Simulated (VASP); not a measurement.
A run of VASP 6.6.1 is set up as follows.

File INCAR:

```
PREC = Accurate ; ENCUT = 700
EDIFF = 1E-6 ; ISMEAR = -1
SIGMA = 0.06802846561497 ; LREAL = F
LASPH = T ; NELM = 120
ALGO = Normal ; ISIF = 2
LWAVE = F ; LCHARG = F
GGA = PE ; NBANDS = 20
GGA_COMPAT = F
```

The input KPOINTS:

```
regular mesh
0
Gamma
  4 4 4
```

The input POSCAR:

```
CdO
1.0
    0.0000000000      2.3609927699      2.3609927699
    2.3609927699      0.0000000000      2.3609927699
    2.3609927699      2.3609927699      0.0000000000
Cd O
1 1
Direct
    0.0000000000      0.0000000000      0.0000000000
    0.5000000000      0.5000000000      0.5000000000
```

Potentials or basis: VASP PAW PBE potentials, release 64 (Cd_sv_GW, O).

Command:

```bash
$ cat potpaw_PBE.64/Cd_sv_GW/POTCAR potpaw_PBE.64/O/POTCAR > POTCAR
$ mpirun -np 1 vasp_std > vasp.out
```

Q: Predict the pressure.

A: 4.0 GPa.

Q: What does it give for the band gap on the k mesh?

A: Zero (bands 13 and 14 overlap by 0.44 eV).

Caveat: the k points lie up to 0.58 Å⁻¹ apart; semilocal functionals underestimate gaps, and a narrow one can read as zero.

Run time: the PBE single point behind this (2 atoms in its input) took 12 s of wall time on one MPI rank of Intel Xeon Platinum 8259CL (Skylake/Cascade Lake). The host was shared, so the time is rough.
